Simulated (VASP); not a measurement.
A run of VASP 6.6.1:

Contents of INCAR:

```
SYSTEM = ZnGa3
  ALGO = Normal
  EDIFF = 1E-6
  ENCUT = 500
  GGA = PS
  GGA_COMPAT = .False.
  ISIF = 2
  ISMEAR = 0
  LASPH = .True.
  LCHARG = .False.
  LREAL = .False.
  LWAVE = .False.
  NBANDS = 34
  NELM = 120
  PREC = Accurate
  SIGMA = 0.1
```

The input KPOINTS:

```
k-points
0
Gamma
  6 6 6
  0 0 0
```

File POSCAR:

```
ZnGa3
1.0
   -1.5626413354      4.7122908727      2.4055536619
    1.5626413354     -4.7122908727      2.4055536619
    1.5626413354      4.7122908727     -2.4055536619
Zn Ga
1 3
Direct
    0.8382603800      0.3382603800      0.5000000000
    0.3383501700      0.3383501700      0.0000000000
    0.2472448000      0.9950277300      0.2522170700
    0.7428106600      0.9950277300      0.7477829300
```

Potentials or basis: VASP PAW PBE potentials, release 64 (Zn, Ga_d).

Launch:

```console
$ cat potpaw_PBE.64/Zn/POTCAR potpaw_PBE.64/Ga_d/POTCAR > POTCAR
$ mpirun -np 1 vasp_std > vasp.out
```

Hardware: 1 thread of Intel Xeon 8481C, on a shared host.

Task: Estimate the wall time of this run.

Result: Run time: 3.1 min on 1 thread of Intel Xeon 8481C (shared host), peak memory 0.28 GiB. Counts: scf iterations 13, k points 46.
